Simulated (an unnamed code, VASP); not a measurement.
## Sn: VASP beside the unnamed code

```
Sn
1.0
     4.13247    0.00000    0.00000
    -2.06624    3.57883    0.00000
     0.00000    0.00000    6.87647
Sn
2
Cartesian
  0.0000 2.3859 4.5879
  2.0662 1.1929 2.2886
```

Alike in both runs: task single point; functional PBE; k mesh 9 × 9 × 6; occupations gaussian, width 0.1 eV; no spin polarisation.

```csv
,VASP,unnamed code
version,VASP 6.6.1,unnamed code
potentials or method,"VASP PAW PBE potentials, release 64 (Sn_d), cutoff 400 eV","scalar-relativistic, plane waves, PAW"
valence electrons in the cell,28,28
```

```csv
,VASP,unnamed code,unnamed code less VASP
gap on the k mesh at the Fermi level (eV),none,none,-
rms of the force components (eV/Å),0.135,0.135,-0.0007
```

Atom by atom the forces differ by 0.001 eV/Å (rms over components). A gap of «none» marks a metal or a gap that the smearing closes.

Run times:

- unnamed code: 38 s of wall time on 1 thread of an AMD EPYC 7571, started by `dft run input.yaml --threads 1 --pin off --max-ram 2560MiB --backend cpu --events-out ev --progress --plain --runs-dir out`.

Each time is that of a single run on a shared host, so it is rough. A run may also have computed things that aren't shown. The unnamed code was a development build.
